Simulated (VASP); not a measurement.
## Rh: single point with PBE

System: Rh, a slab with vacuum.

```
CELL_PARAMETERS angstrom
2.71975 0.00000 0.00000
-1.35988 2.35537 0.00000
0.00000 0.00000 27.37883
ATOMIC_POSITIONS crystal
Rh 0.00000 0.00000 0.53242
Rh 0.66667 0.33333 0.61400
Rh 0.33333 0.66667 0.69366
Rh 0.00000 0.00000 0.77262
```

| Item | Value |
| --- | --- |
| Program | VASP 6.6.1 |
| Task | single point |
| Functional | PBE |
| Potentials or basis | VASP PAW PBE potentials, release 64 (Rh_pv) |
| Cutoff | 400 eV |
| k mesh | 15 × 15 × 1 |
| Occupations | methfessel-paxton, width 0.1 eV |
| Spin | no spin polarisation |
| Dipole correction | yes |
| Further INCAR settings | ALGO = Normal; EDIFF = 1e-06; NBANDS = 38; NELMDL = -8 |

```yaml
Largest_force: 0.416 eV/Å
Band_gap_on_the_k_mesh: zero (bands 30 and 31 overlap by 1.48 eV)
```

Forces in eV/Å, atoms in the order of the input:
```
Rh   0.000  0.000  0.416
Rh   0.000  0.000 -0.227
Rh   0.000  0.000 -0.284
Rh   0.000  0.000  0.095
```

Levels at points of the mesh, in eV from the Fermi level:
```tsv
k point	band 26	band 27	band 28	band 29	band 30	band 31	band 32	band 33
(0.00, 0.00, 0.00)	-2.28	-1.85	-1.02	-1.02	-0.73	-0.73	-0.02	-0.02
```

Run time: 5.2 min on 1 thread of Intel Xeon 8481C (shared host), peak memory 0.27 GiB.
